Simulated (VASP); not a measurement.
# Cr (Pm-3m) in VASP: further runs

Cr is run at these levels: LDA; tasks: single point.

Everything below comes from runs of VASP 6.6.1. Logs are shortened: lines on timing, memory, paths and dates and some standing lists are left out, and cuts for length are marked.

### Step 1. The cell of the first run

The structure is cubic, space group Pm-3m (No. 221). The conventional cell has a = 2.282 Å, b = 2.282 Å, c = 2.282 Å, α = 90.00°, β = 90.00°, γ = 90.00°. Within 3.0 Å of Cr (site symmetry m-3m) lie 6 Cr at 2.28 Å.

### Step 2. Single point, LDA

The input, INCAR:

```
PREC = Accurate
ENCUT = 520
EDIFF = 1E-6
ISMEAR = -1
SIGMA = 0.1
LREAL = False
LASPH = True
NELM = 100
ALGO = Normal
ISIF = 2
LWAVE = False
LCHARG = True
LELF = True
LVHAR = True
NBANDS = 12
```

The input, KPOINTS:

```
regular mesh
0
Gamma
  13 13 13
```

The input, POSCAR:

```
Cr
1.0
    2.2822183303      0.0000000000      0.0000000000
    0.0000000000      2.2822183303      0.0000000000
    0.0000000000      0.0000000000      2.2822183303
Cr
1
Direct
    0.0000000000      0.0000000000      0.0000000000
```

Potentials or basis: VASP PAW LDA potentials, release 64 (Cr_pv).

The run is started by

```bash
$ cat potpaw_LDA.64/Cr_pv/POTCAR > POTCAR
$ mpirun -np 1 vasp_std > vasp.out
```

OUTCAR:

```text
PREC = Accurate
   ENCUT = 520
   EDIFF = 1E-6
   ISMEAR = -1
   LREAL = False
   LASPH = True
   NELM = 100
   ISIF = 2

 ion  position               nearest neighbor table
   1  0.000  0.000  0.000-

  LATTYP: Found a simple cubic cell.
 ALAT       =     2.2822183303

  Lattice vectors:

 A1 = (   2.2822183303,   0.0000000000,   0.0000000000)
 A2 = (   0.0000000000,   2.2822183303,   0.0000000000)
 A3 = (   0.0000000000,   0.0000000000,   2.2822183303)

Analysis of symmetry for initial positions (statically):
=====================================================================
 Subroutine PRICEL returns:
 Original cell was already a primitive cell.

 Routine SETGRP: Setting up the symmetry group for a
 simple cubic supercell.

 Subroutine GETGRP returns: Found 48 space group operations
 (whereof 48 operations were pure point group operations)
 out of a pool of 48 trial point group operations.

The static configuration has the point symmetry O_h .

Analysis of symmetry for dynamics (positions and initial velocities):
=====================================================================
 Subroutine PRICEL returns:
 Original cell was already a primitive cell.

 Routine SETGRP: Setting up the symmetry group for a
 simple cubic supercell.

 Subroutine GETGRP returns: Found 48 space group operations
 (whereof 48 operations were pure point group operations)
 out of a pool of 48 trial point group operations.

The dynamic configuration has the point symmetry O_h .

 Subroutine INISYM returns: Found 48 space group operations
 (whereof 48 operations are pure point group operations),
 and found     1 'primitive' translations

----------------------------------------------------------------------------------------

                                     Primitive cell

  volume of cell :      11.8870

  direct lattice vectors                    reciprocal lattice vectors
     2.282218330  0.000000000  0.000000000     0.438170173  0.000000000  0.000000000
     0.000000000  2.282218330  0.000000000     0.000000000  0.438170173  0.000000000
     0.000000000  0.000000000  2.282218330     0.000000000  0.000000000  0.438170173

  length of vectors
     2.282218330  2.282218330  2.282218330     0.438170173  0.438170173  0.438170173

  position of ions in fractional coordinates (direct lattice)
     0.000000000  0.000000000  0.000000000

  ion indices of the primitive-cell ions
   primitive index   ion index
                 1           1

----------------------------------------------------------------------------------------

 KPOINTS: regular mesh

Automatic generation of k-mesh.
 Grid dimensions read from file:
 generate k-points for:   13   13   13

 Generating k-lattice:

  Cartesian coordinates                     Fractional coordinates (reciprocal lattice)
     0.033705398  0.000000000  0.000000000     0.076923077  0.000000000  0.000000000
     0.000000000  0.033705398  0.000000000     0.000000000  0.076923077  0.000000000
     0.000000000  0.000000000  0.033705398     0.000000000  0.000000000  0.076923077

  Length of vectors
     0.033705398  0.033705398  0.033705398

  Shift w.r.t. Gamma in fractional coordinates (k-lattice)
     0.000000000  0.000000000  0.000000000

 Subroutine IBZKPT returns following result:
 ===========================================

 Found     84 irreducible k-points:

 Following reciprocal coordinates:
            Coordinates               Weight
  0.000000  0.000000  0.000000      1.000000
  0.076923  0.000000  0.000000      6.000000
  0.153846  0.000000  0.000000      6.000000
  0.230769  0.000000  0.000000      6.000000
  0.307692  0.000000  0.000000      6.000000
  0.384615  0.000000  0.000000      6.000000
[... 16 lines left out ...]
  0.307692  0.307692  0.000000     12.000000
  0.384615  0.307692  0.000000     24.000000
 [... further k-points ...]
   k-points           NKPTS =     84   k-points in BZ     NKDIM =     84   number of bands    NBANDS=     12
   number of dos      NEDOS =    301   number of ions     NIONS =      1
   total plane-waves  NPLWV =   5832
   dimension x,y,z NGX =    18 NGY =   18 NGZ =   18
   dimension x,y,z NGXF=    36 NGYF=   36 NGZF=   36
   ions per type =               1
   NGX,Y,Z   is equivalent  to a cutoff of  13.11, 13.11, 13.11 a.u.
   NGXF,Y,Z  is equivalent  to a cutoff of  26.22, 26.22, 26.22 a.u.
 SYSTEM =  unknown system
   PREC   = accura    normal or accurate (medium, high low for compatibility)
   ISTART =      0    job   : 0-new  1-cont  2-samecut
   ICHARG =      2    charge: 1-file 2-atom 10-const
   ISPIN  =      1    spin polarized calculation?
   LNONCOLLINEAR =      F non collinear calculations
   LSORBIT =      F    spin-orbit coupling
   LASPH  =      T    aspherical Exc in radial PAW
   ENCUT  =  520.0 eV  38.22 Ry    6.18 a.u.   4.24  4.24  4.24*2*pi/ulx,y,z
   NELM   =    100;   NELMIN=  2; NELMDL= -5     # of ELM steps
   EDIFF  = 0.1E-05   stopping-criterion for ELM
   LREAL  =      F    real-space projection
   EDIFFG = 0.1E-04   stopping-criterion for IOM
   NSW    =      0    number of steps for IOM
   IBRION =     -1    ionic relax: 0-MD 1-quasi-New 2-CG
   NFREE  =      0    steps in history (QN), initial steepest desc. (CG)
   ISIF   =      2    stress and relaxation
   ISYM   =      2    0-nonsym 1-usesym 2-fastsym
   POTIM  = 0.5000    time-step for ionic-motion
   TEBEG  =    0.0;   TEEND  =   0.0 temperature during run
   PSTRESS=    0.0 pullay stress
   NELECT =      12.0000    total number of electrons
   NUPDOWN=      -1.0000    fix difference up-down
   EMIN   =  10.00;   EMAX   =-10.00  energy-range for DOS
   EFERMI =   0.00;   METHOD = LEGACY
   ISMEAR =    -1;   SIGMA  =   0.10  broadening in eV -4-tet -1-fermi 0-gaus
   EFERMI_NEDOS =   21; number of points for ismear=-14 and -15
   IALGO  =     38    algorithm
   IMIX   =      4    mixing-type and parameters
     AMIX     =   0.40;   BMIX     =  1.00
     AMIX_MAG =   1.60;   BMIX_MAG =  1.00
  volume/ion in A,a.u.               =      11.89        80.22
  Fermi-wavevector in a.u.,A,eV,Ry     =   1.642271  3.103441 36.695631  2.697053
  Thomas-Fermi vector in A             =   2.732601
   LORBIT       =      0    0 simple, 1 ext, 2 COOP (PROOUT), +10 PAW based schemes
   GGA     = CA    functional components
   LHFCALC =     F    Hartree Fock is set to
   AEXX    =    0.0000 exact exchange contribution
   IVDW    =     0    specifies the selected vdW correction
   LEPSILON=     F    determine dielectric tensor
   LRPA    =     F    only Hartree local field effects (RPA)
 non-spin polarized calculation
  energy-cutoff  :      520.00
  volume of cell :       11.89
 maximum number of plane-waves:       341
 NGX is ok and might be reduce to    18
   NGX =  9   NGY =  9   NGZ =  9

 number of electron      11.9999988 magnetization

 Free energy of the ion-electron system (eV)
  ---------------------------------------------------
  ext. energy  EPLUGINS =         0.00000000
  ---------------------------------------------------
  free energy    TOTEN  =        -9.62450364 eV

  energy without entropy =       -9.59220696  energy(sigma->0) =       -9.60835530

 E-fermi :  10.4484     XC(G=0): -13.6983

 val. band max:       10.3660851666   @ k =   0.4615   0.3846   0.1538
 cond. band min:      10.5067501099   @ k =   0.3846   0.3077   0.1538
 fundamental gap:      0.1406649433
 Fermi energy:        10.4483798847

 k-point     1 :       0.0000    0.0000    0.0000
  band No.  band energies     occupation
      1     -31.5824      2.00000
      2     -31.5824      2.00000
      3     -31.5824      2.00000
      4       2.9217      2.00000
      5       6.9706      2.00000
      6       6.9706      2.00000
      7      13.1358      0.00000
      8      13.1358      0.00000
      9      13.1358      0.00000
     10      16.2561      0.00000
     11      30.9582      0.00000
     12      30.9582      0.00000

 k-point     2 :       0.0769    0.0000    0.0000
  band No.  band energies     occupation
      1     -31.6615      2.00000
      2     -31.5756      2.00000
      3     -31.5756      2.00000
      4       3.1230      2.00000
      5       7.0155      2.00000
      6       7.1270      2.00000
      7      12.9892      0.00000
      8      12.9892      0.00000
      9      13.1471      0.00000
     10      16.2560      0.00000
     11      29.3314      0.00000
     12      31.2656      0.00000

 k-point     3 :       0.1538    0.0000    0.0000
  band No.  band energies     occupation
      1     -31.8780      2.00000
      2     -31.5568      2.00000
      3     -31.5568      2.00000
      4       3.6929      2.00000
      5       7.1418      2.00000
      6       7.5763      2.00000
      7      12.5997      0.00000
      8      12.5997      0.00000
      9      13.1784      0.00000
     10      16.2560      0.00000
     11      26.5111      0.00000
     12      32.1396      0.00000
[... 286 lines left out ...]
 k-point    23 :       0.3077    0.3077    0.0000
  band No.  band energies     occupation
      1     -32.3868      2.00000
      2     -32.3462      2.00000
      3     -31.4251      2.00000
      4       6.5276      2.00000
      5       8.0473      2.00000
      6      10.7221      0.12164
      7      11.7644      0.00000
      8      11.9452      0.00000
      9      12.1475      0.00000
     10      16.2561      0.00000
     11      21.8410      0.00000
     12      25.7062      0.00000

 k-point    24 :       0.3846    0.3077    0.0000
  band No.  band energies     occupation
      1     -32.6079      2.00000
      2     -32.3305      2.00000
      3     -31.4025      2.00000
      4       6.4373      2.00000
      5       8.1709      2.00000
      6      11.2707      0.00054
      7      11.4782      0.00007
      8      11.9449      0.00000
      9      13.4228      0.00000
     10      16.2561      0.00000
     11      20.1997      0.00000
     12      26.0626      0.00000

 [... further k-points ...]
[... 5 lines left out ...]
  --------------------------------------------------------------------------------------
  -------------------------------------------------------------------------------------
  Total        0.0327779      0.0327779      0.0327779      0.0000000      0.0000000     -0.0000000
  in kB        4.4179430      4.4179430      4.4179430      0.0000000      0.0000000     -0.0000000
  external PRESSURE =       4.4179430 kB  Pullay stress =       0.0000000 kB

 VOLUME and BASIS-vectors are now :
 -----------------------------------------------------------------------------
  energy-cutoff  :      520.00
  volume of cell :       11.89
      direct lattice vectors                 reciprocal lattice vectors
     2.282218330  0.000000000  0.000000000     0.438170173  0.000000000  0.000000000
     0.000000000  2.282218330  0.000000000     0.000000000  0.438170173  0.000000000
     0.000000000  0.000000000  2.282218330     0.000000000  0.000000000  0.438170173

 POSITION                                       TOTAL-FORCE (eV/Angst)
 -----------------------------------------------------------------------------------
      0.00000      0.00000      0.00000         0.000000      0.000000      0.000000
 -----------------------------------------------------------------------------------
    total drift:                               -0.000000      0.000000      0.000000

  FREE ENERGIE OF THE ION-ELECTRON SYSTEM (eV)
  ---------------------------------------------------
  free  energy   TOTEN  =        -9.6245036418 eV

  energy  without entropy=       -9.5922069596  energy(sigma->0) =       -9.60835530
```

Wall time 10 s (1 thread of Intel Xeon 8259CL, shared host); peak memory 0.12 GiB.

Results:

```yaml
Free_energy: -9.6245 eV
Pressure: 0.4 GPa
Band_gap_on_the_k_mesh: zero (band 6 reaches 11.53 eV, above the bottom of band 7 at 9.93 eV)
```

Caveat: the run has no spin polarisation.

### Step 3. Single point, LDA (volume scaled by 0.88)

The input, INCAR:

```
SYSTEM = Cr
PREC = Accurate ; ENCUT = 520
EDIFF = 1E-7 ; ISMEAR = -1
SIGMA = 0.1 ; LREAL = .FALSE.
LASPH = .TRUE. ; NELM = 80
ALGO = Normal ; ISIF = 2
LWAVE = .FALSE. ; LCHARG = .FALSE.
GGA = CA ; NBANDS = 12
```

The input, KPOINTS:

```
regular mesh
0
G
  15 15 15
  0 0 0
```

The input, POSCAR:

```
Cr
1.0
    2.1870132452      0.0000000000      0.0000000000
    0.0000000000      2.1870132452      0.0000000000
    0.0000000000      0.0000000000      2.1870132452
Cr
1
Direct
    0.0000000000      0.0000000000      0.0000000000
```

Potentials or basis: VASP PAW LDA potentials, release 64 (Cr_pv).

The run is started by

```bash
$ cat potpaw_LDA.64/Cr_pv/POTCAR > POTCAR
$ mpirun -np 1 vasp_std > vasp.out
```

OUTCAR:

```text
SYSTEM = Cr
   PREC = Accurate
   ENCUT = 520
   EDIFF = 1E-7
   ISMEAR = -1
   LREAL = .FALSE.
   LASPH = .TRUE.
   NELM = 80
   ISIF = 2
   GGA = CA

 ion  position               nearest neighbor table
   1  0.000  0.000  0.000-

  LATTYP: Found a simple cubic cell.
 ALAT       =     2.1870132452

  Lattice vectors:

 A1 = (   2.1870132452,   0.0000000000,   0.0000000000)
 A2 = (   0.0000000000,   2.1870132452,   0.0000000000)
 A3 = (   0.0000000000,   0.0000000000,   2.1870132452)

[... 528 lines left out ...]
      4       8.1222      2.00000
      5       9.5596      2.00000
      6      11.2791      1.99996
      7      13.6545      0.00001
      8      14.0621      0.00000
      9      14.8398      0.00000
     10      18.3084      0.00000
     11      24.7138      0.00000
     12      31.6692      0.00000

 [... further k-points ...]
[... 5 lines left out ...]
  --------------------------------------------------------------------------------------
  -------------------------------------------------------------------------------------
  Total        2.5256751      2.5256751      2.5256751      0.0000000     -0.0000000      0.0000000
  in kB      386.8421787    386.8421787    386.8421787      0.0000000     -0.0000000      0.0000000
  external PRESSURE =     386.8421787 kB  Pullay stress =       0.0000000 kB

 VOLUME and BASIS-vectors are now :
 -----------------------------------------------------------------------------
  energy-cutoff  :      520.00
  volume of cell :       10.46
      direct lattice vectors                 reciprocal lattice vectors
     2.187013245  0.000000000  0.000000000     0.457244602  0.000000000  0.000000000
     0.000000000  2.187013245  0.000000000     0.000000000  0.457244602  0.000000000
     0.000000000  0.000000000  2.187013245     0.000000000  0.000000000  0.457244602

 POSITION                                       TOTAL-FORCE (eV/Angst)
 -----------------------------------------------------------------------------------
      0.00000      0.00000      0.00000         0.000000      0.000000      0.000000
 -----------------------------------------------------------------------------------
    total drift:                                0.000000      0.000000      0.000000

  FREE ENERGIE OF THE ION-ELECTRON SYSTEM (eV)
  ---------------------------------------------------
  free  energy   TOTEN  =        -9.4473491844 eV

  energy  without entropy=       -9.4051759127  energy(sigma->0) =       -9.42626255
```

It took 6.7 s on 1 thread of Intel Xeon 8259CL, shared host; peak memory 0.12 GiB.

What came out:

```
Free energy            : -9.4473 eV
Pressure               : 38.7 GPa
Band gap on the k mesh : zero (band 6 reaches 13.58 eV, above the bottom of band 7 at 11.45 eV)
```

Caveat: the run has no spin polarisation. Spin polarisation is off, so any magnetic state and its effect on volume and gap are missing.

### Step 4. Single point, LDA (volume scaled by 0.92)

The input, INCAR:

```
SYSTEM = Cr
PREC = Accurate ; ENCUT = 520
EDIFF = 1E-7 ; ISMEAR = -1
SIGMA = 0.1 ; LREAL = .False.
LASPH = .True. ; NELM = 100
ALGO = Normal ; ISIF = 2
LWAVE = .False. ; LCHARG = .False.
NBANDS = 12
```

The input, KPOINTS:

```
regular mesh
0
Gamma
  15 15 15
  0 0 0
```

The input, POSCAR:

```
Cr
1.0
    2.2196600470      0.0000000000      0.0000000000
    0.0000000000      2.2196600470      0.0000000000
    0.0000000000      0.0000000000      2.2196600470
Cr
1
Direct
    0.0000000000      0.0000000000      0.0000000000
```

The run is started by

```bash
$ cat potpaw_LDA.64/Cr_pv/POTCAR > POTCAR
$ mpirun -np 1 vasp_std > vasp.out
```

Wall time 15 s (1 thread of Intel Xeon 8259CL, shared host); peak memory 0.12 GiB.

Results (log left out):

| Item | Value |
| --- | --- |
| Free energy | -9.5390 eV |
| Pressure | 23.3 GPa |
| Band gap on the k mesh | zero (band 6 reaches 12.84 eV, above the bottom of band 7 at 10.80 eV) |

Levels at points of the mesh, in eV from the Fermi level:
```tsv
k point	band 4	band 5	band 6	band 7	band 8	band 9
(0.00, 0.00, 0.00)	-7.81	-3.88	-3.88	3.01	3.01	3.01
```

Caveat: the run has no spin polarisation. Spin polarisation is off, so any magnetic state and its effect on volume and gap are missing.

### Step 5. Summary

| cell | k mesh | gap on the mesh (eV) | pressure (GPa) |
| --- | --- | --- | --- |
| a = 2.282 Å, 1 atom | 13 × 13 × 13 | none | 0.4 |
| a = 2.187 Å, 1 atom | 15 × 15 × 15 | none | 38.7 |
| a = 2.220 Å, 1 atom | 15 × 15 × 15 | none | 23.3 |

Alike in all rows: task single point; level LDA; potentials or basis VASP PAW LDA potentials, release 64 (Cr_pv); no spin polarisation; cutoff (eV) 520; smearing fermi-dirac 0.1 eV.

Caveats: the run has no spin polarisation.

Total energies depend on the potentials used, so only differences within one code and one set of settings carry meaning.
